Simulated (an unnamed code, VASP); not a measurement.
# BH3 in VASP and in the unnamed code

```
B H
1.0
     2.45305    0.00000    0.00000
     0.00000    2.45305    0.00000
     0.00000    0.00000    2.45305
B H
1 3
Direct
  0.00000 0.00000 0.00000
  0.00000 0.50000 0.50000
  0.50000 0.50000 0.00000
  0.50000 0.00000 0.50000
```

Alike in both runs: task relaxation of cell and atoms; functional PBE; k mesh 18 × 18 × 18; occupations gaussian, width 0.1 eV; no spin polarisation.

|  | VASP | unnamed code |
| --- | --- | --- |
| version | VASP 6.6.1 | unnamed code |
| potentials or method | VASP PAW PBE potentials, release 64 (B, H) | scalar-relativistic, plane waves, PAW |
| plane-wave cutoff (eV) | 500 | 420 |
| valence electrons in the cell | 6 | 6 |

The unnamed code gave:

```
gap on the k mesh at the Fermi level, each at its own relaxed structure (eV)  : none
relaxed volume (Å³/atom)                                                      : 3.79
relaxed length of the cell vector where the two differ most in proportion (Å) : 2.474
```

Q: Estimate VASP's values.

A: gap on the k mesh at the Fermi level, each at its own relaxed structure (eV): none; relaxed volume (Å³/atom): 3.77; relaxed length of the cell vector where the two differ most in proportion (Å): 2.471.

A gap of «none» marks a metal or a gap that the smearing closes.

How long it took:

|  | VASP | unnamed code |
| --- | --- | --- |
| wall time | not given | 15 s |
| run on | 1 core | 1 thread |
| processor | Intel Xeon 8481C | Intel Xeon at 2.5 GHz (Skylake/Cascade Lake) |
| launch command | `mpirun -np 1 vasp_std > vasp.out` | `dft run input.yaml --threads 1 --pin off --max-ram 2560MiB --backend cpu --events-out ev --progress --plain --runs-dir out` |

Each time is that of a single run on a host shared with other jobs, which can slow it. The unnamed code's time covers its whole relaxation, of 4 steps. The unnamed code was a development build. These times show the scale of the cost.
